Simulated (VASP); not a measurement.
# MgS (F-43m) in VASP: single point with PBEsol

Aim: the single point of MgS with PBEsol.

Everything below comes from runs of VASP 6.6.1. Logs are shortened: lines on timing, memory, paths and dates and some standing lists are left out, and cuts for length are marked.

### Step 1. The cell of the first run

It takes space group F-43m (No. 216, cubic). Conventional cell: a = 5.595 Å, b = 5.595 Å, c = 5.595 Å, α = 90.00°, β = 90.00°, γ = 90.00°. Mg (site symmetry -43m) has 4 S at 2.42 Å within 3.2 Å. Within 3.2 Å of S (site symmetry -43m) lie 4 Mg at 2.42 Å.

### Step 2. Single point, PBEsol (strained cell)

File INCAR:

```
  PREC = Accurate
  ENCUT = 600
  EDIFF = 1E-6
  ISMEAR = 0
  SIGMA = 0.02
  LREAL = F
  LASPH = T
  NELM = 120
  ALGO = Normal
  ISIF = 2
  LWAVE = F
  LCHARG = T
  GGA = PS
  LELF = T
  LVHAR = T
  NBANDS = 11
  GGA_COMPAT = F
```

File KPOINTS:

```
Automatic mesh
0
Gamma
  6 6 6
```

File POSCAR:

```
MgS
1.0
    0.0000000000      2.7974445220      2.7974445220
    2.7974445220      0.0000000000      2.7974445220
    2.7974445220      2.7974445220      0.0000000000
Mg S
1 1
Direct
    0.0000000000      0.0000000000      0.0000000000
    0.2500000000      0.2500000000      0.2500000000
```

Potentials or basis: VASP PAW PBE potentials, release 64 (Mg, S).

Launch:

```sh
cat potpaw_PBE.64/Mg/POTCAR potpaw_PBE.64/S/POTCAR > POTCAR
mpirun -np 1 vasp_std > vasp.out
```

OUTCAR:

```text
PREC = Accurate
   ENCUT = 600
   EDIFF = 1E-6
   ISMEAR = 0
   LREAL = F
   LASPH = T
   NELM = 120
   ISIF = 2
   GGA = PS

 ion  position               nearest neighbor table
   1  0.000  0.000  0.000-   2 2.42   2 2.42   2 2.42   2 2.42
   2  0.250  0.250  0.250-   1 2.42   1 2.42   1 2.42   1 2.42

  LATTYP: Found a face centered cubic cell.
 ALAT       =     5.5948890440

  Lattice vectors:

 A1 = (   0.0000000000,   2.7974445220,   2.7974445220)
 A2 = (   2.7974445220,   0.0000000000,   2.7974445220)
 A3 = (   2.7974445220,   2.7974445220,   0.0000000000)

Analysis of symmetry for initial positions (statically):
=====================================================================
 Subroutine PRICEL returns:
 Original cell was already a primitive cell.

 Routine SETGRP: Setting up the symmetry group for a
 face centered cubic supercell.

 Subroutine GETGRP returns: Found 24 space group operations
 (whereof 24 operations were pure point group operations)
 out of a pool of 48 trial point group operations.

The static configuration has the point symmetry T_d .

Analysis of symmetry for dynamics (positions and initial velocities):
=====================================================================
 Subroutine PRICEL returns:
 Original cell was already a primitive cell.

 Routine SETGRP: Setting up the symmetry group for a
 face centered cubic supercell.

 Subroutine GETGRP returns: Found 24 space group operations
 (whereof 24 operations were pure point group operations)
 out of a pool of 48 trial point group operations.

The dynamic configuration has the point symmetry T_d .

 Subroutine INISYM returns: Found 24 space group operations
 (whereof 24 operations are pure point group operations),
 and found     1 'primitive' translations

----------------------------------------------------------------------------------------

                                     Primitive cell

  volume of cell :      43.7839

  direct lattice vectors                    reciprocal lattice vectors
     0.000000000  2.797444522  2.797444522    -0.178734554  0.178734554  0.178734554
     2.797444522  0.000000000  2.797444522     0.178734554 -0.178734554  0.178734554
     2.797444522  2.797444522  0.000000000     0.178734554  0.178734554 -0.178734554

  length of vectors
     3.956183983  3.956183983  3.956183983     0.309577329  0.309577329  0.309577329

  position of ions in fractional coordinates (direct lattice)
     0.000000000  0.000000000  0.000000000
     0.250000000  0.250000000  0.250000000

[... 75 lines left out ...]
   POTIM  = 0.5000    time-step for ionic-motion
   TEBEG  =    0.0;   TEEND  =   0.0 temperature during run
   PSTRESS=    0.0 pullay stress
   NELECT =       8.0000    total number of electrons
   NUPDOWN=      -1.0000    fix difference up-down
   EMIN   =  10.00;   EMAX   =-10.00  energy-range for DOS
   EFERMI =   0.00;   METHOD = LEGACY
   ISMEAR =     0;   SIGMA  =   0.02  broadening in eV -4-tet -1-fermi 0-gaus
   EFERMI_NEDOS =   21; number of points for ismear=-14 and -15
   IALGO  =     38    algorithm
   IMIX   =      4    mixing-type and parameters
     AMIX     =   0.40;   BMIX     =  1.00
     AMIX_MAG =   1.60;   BMIX_MAG =  1.00
  volume/ion in A,a.u.               =      21.89       147.73
  Fermi-wavevector in a.u.,A,eV,Ry     =   0.928966  1.755492 11.741537  0.862979
  Thomas-Fermi vector in A             =   2.055199
   LORBIT       =      0    0 simple, 1 ext, 2 COOP (PROOUT), +10 PAW based schemes
   GGA     = PS    functional components
   LHFCALC =     F    Hartree Fock is set to
   AEXX    =    0.0000 exact exchange contribution
   IVDW    =     0    specifies the selected vdW correction
   LEPSILON=     F    determine dielectric tensor
   LRPA    =     F    only Hartree local field effects (RPA)
 non-spin polarized calculation
 Gauss-broadening in eV      SIGMA  =   0.02
  energy-cutoff  :      600.00
  volume of cell :       43.78
 maximum number of plane-waves:      1476
   NGX = 15   NGY = 15   NGZ = 15

 number of electron       7.9999999 magnetization

 Free energy of the ion-electron system (eV)
  ---------------------------------------------------
  ext. energy  EPLUGINS =         0.00000000
  ---------------------------------------------------
  free energy    TOTEN  =        -8.91023071 eV

  energy without entropy =       -8.91023071  energy(sigma->0) =       -8.91023071

 E-fermi :   1.3206     XC(G=0):  -8.7151

 val. band max:        1.2287964067   @ k =   0.0000   0.0000   0.0000
 cond. band min:       4.7005347372   @ k =   0.0000   0.0000   0.0000
 fundamental gap:      3.4717383305
 Fermi energy:         1.3206096377

 k-point     1 :       0.0000    0.0000    0.0000
  band No.  band energies     occupation
      1     -10.1623      2.00000
      2       1.2288      2.00000
      3       1.2288      2.00000
      4       1.2288      2.00000
      5       4.7005      0.00000
      6       9.1915      0.00000
      7       9.1915      0.00000
      8       9.1915      0.00000
      9      12.0864      0.00000
     10      12.0864      0.00000
     11      15.0641      0.00000
[... 197 lines left out ...]
 k-point    16 :      -0.3333    0.5000    0.1667
  band No.  band energies     occupation
      1      -9.1630      2.00000
      2      -1.3993      2.00000
      3      -0.4279      2.00000
      4      -0.1195      2.00000
      5       6.0593      0.00000
      6       8.0794      0.00000
      7      10.6663      0.00000
      8      10.7428      0.00000
      9      13.9425      0.00000
     10      15.2122      0.00000
     11      15.2740      0.00000

------------------------ aborting loop because EDIFF is reached ----------------------------------------

  FORCE on cell =-STRESS in cart. coord.  units (eV):
  Direction    XX          YY          ZZ          XY          YZ          ZX
  --------------------------------------------------------------------------------------
  -------------------------------------------------------------------------------------
  Total        0.4946936      0.4946936      0.4946936      0.0000000     -0.0000000      0.0000000
  in kB       18.1022437     18.1022437     18.1022437      0.0000000     -0.0000000      0.0000000
  external PRESSURE =      18.1022437 kB  Pullay stress =       0.0000000 kB

 VOLUME and BASIS-vectors are now :
 -----------------------------------------------------------------------------
  energy-cutoff  :      600.00
  volume of cell :       43.78
      direct lattice vectors                 reciprocal lattice vectors
     0.000000000  2.797444522  2.797444522    -0.178734554  0.178734554  0.178734554
     2.797444522  0.000000000  2.797444522     0.178734554 -0.178734554  0.178734554
     2.797444522  2.797444522  0.000000000     0.178734554  0.178734554 -0.178734554

 POSITION                                       TOTAL-FORCE (eV/Angst)
 -----------------------------------------------------------------------------------
      0.00000      0.00000      0.00000        -0.000000     -0.000000     -0.000000
      1.39872      1.39872      1.39872         0.000000      0.000000      0.000000
 -----------------------------------------------------------------------------------
    total drift:                               -0.000000     -0.000000     -0.000000

  FREE ENERGIE OF THE ION-ELECTRON SYSTEM (eV)
  ---------------------------------------------------
  free  energy   TOTEN  =        -8.9102307069 eV

  energy  without entropy=       -8.9102307069  energy(sigma->0) =       -8.91023071
```

Run time: 7.1 s. Hardware: 1 thread of Intel Xeon 8481C, shared host; peak memory 0.17 GiB.

Results:

* Free energy: -8.9102 eV
* Pressure: 1.8 GPa
* Band gap on the k mesh: 3.47 eV

Levels at points of the mesh, in eV from the valence-band top:
| k point | band 1 | band 2 | band 3 | band 4 | band 5 | band 6 | band 7 | band 8 | band 9 |
| --- | --- | --- | --- | --- | --- | --- | --- | --- | --- |
| (0.00, 0.00, 0.00) | -11.39 | 0.00 | 0.00 | 0.00 | 3.47 | 7.96 | 7.96 | 7.96 | 10.86 |
| (0.50, 0.00, 0.00) | -10.64 | -3.31 | -0.34 | -0.34 | 5.12 | 7.59 | 7.59 | 8.59 | 12.99 |
| (0.50, 0.50, 0.00) | -10.40 | -2.96 | -1.09 | -1.09 | 3.68 | 5.59 | 11.38 | 12.45 | 12.45 |

Caveat: the cell differs from its parent crystal (strained cell); the PAW data sets were made with another functional, which shifts forces and pressure a little.
